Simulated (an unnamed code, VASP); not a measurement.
## Two plane-wave programs on CuI

INCAR

```
SYSTEM = CuI
PREC = Accurate
ENCUT = 600
EDIFF = 1E-6
ISMEAR = 1
SIGMA = 0.01
LREAL = .FALSE.
LASPH = .TRUE.
NELM = 120
ALGO = Normal
ISIF = 2
LWAVE = .FALSE.
LCHARG = .FALSE.
GGA = PE
NBANDS = 16
GGA_COMPAT = .FALSE.
```

KPOINTS

```
regular mesh
0
G
  5 5 5
  0 0 0
```

File POSCAR:

```
CuI
1.0
    0.0000000000      3.0287120000      3.0287120000
    3.0287120000      0.0000000000      3.0287120000
    3.0287120000      3.0287120000      0.0000000000
Cu I
1 1
Direct
    0.0000000000      0.0000000000      0.0000000000
    0.5000000000      0.5000000000      0.5000000000
```

Input for the unnamed code:

```yaml
crystal:
  lattice:
    - [0.0, 3.028712, 3.028712]
    - [3.028712, 0.0, 3.028712]
    - [3.028712, 3.028712, 0.0]
  atoms:
    - { symbol: Cu, position: [0.0, 0.0, 0.0] }
    - { symbol: I, position: [0.5, 0.5, 0.5] }
  symmetry: { tolerance: 0.0003 }
kpoints:
  mp_grid: { grid: [5, 5, 5], shift: [0, 0, 0] }
magnetization:
  spin_polarized: false
scf:
  occupations: { method: methfessel_paxton, width: 0.01 }
  mixing: { algorithm: msr1, beta: 0.7, ndim: 16 }
hamiltonian:
  pseudopotentials: { kind: paw }
  xc: pbe
basis:
  ecutwfc: 420
output:
  forces: true
  stress: true
  eigenvalues: true
```

Alike in both runs: task single point; functional PBE; k mesh 5 × 5 × 5; occupations methfessel-paxton of order 1, width 0.01 eV; no spin polarisation.

|  | VASP | unnamed code |
| --- | --- | --- |
| version | VASP 6.6.1 | unnamed code |
| potentials or method | VASP PAW PBE potentials, release 64 (Cu, I), cutoff 600 eV | PAW plane waves |
| valence electrons in the cell | 18 | 36 |

VASP gave:

| Item | Value |
| --- | --- |
| gap on the k mesh at the Fermi level (eV) | 0.27 |
| pressure (GPa) | -4.6 |

Question: Which values does the unnamed code return?

Answer: gap on the k mesh at the Fermi level (eV): 0.26; pressure (GPa): -4.6.

The functional is the same, so the differences come from potentials, cutoffs and numerics. VASP's potentials hold 18 valence electrons a cell and the unnamed code's 36, so a difference there can come from the potentials and not from the codes.

Spin-orbit coupling is off throughout.
